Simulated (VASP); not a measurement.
ZrH3, 4 atoms in the cell. Symmetry: Pm-3m, No. 221, cubic system. The conventional cell has a = 3.467 Å, b = 3.467 Å, c = 3.467 Å, α = 90.00°, β = 90.00°, γ = 90.00°. Within 2.3 Å of Zr (site symmetry m-3m) lie 6 H at 1.73 Å. Within 2.3 Å of H (site symmetry 4/mmm) lie 2 Zr at 1.73 Å. 

| Item | Value |
| --- | --- |
| Program | VASP 6.6.1 |
| Task | single point |
| Functional | LDA |
| Potentials or basis | VASP PAW LDA potentials, release 64 (Zr_sv, H) |
| Cutoff | 500 eV |
| k mesh | 13 × 13 × 13 |
| Occupations | fermi-dirac, width 0.05 eV |
| Spin | no spin polarisation |
| Dipole correction | no |
| Further INCAR settings | ALGO = Normal; EDIFF = 1e-06; NBANDS = 16 |

Potentials or basis: VASP PAW LDA potentials, release 64 (Zr_sv, H).

Run with:

```console
$ cat potpaw_LDA.64/Zr_sv/POTCAR potpaw_LDA.64/H/POTCAR > POTCAR
$ mpirun -np 1 vasp_std > vasp.out
```

Hardware: 1 thread of Intel Xeon 8481C (shared host).

Q: How long does it take, and how much memory?

A: Run time: 70 s on 1 thread of Intel Xeon 8481C, on a shared host, peak memory 0.17 GiB. Counts: scf iterations 12, k points 84.
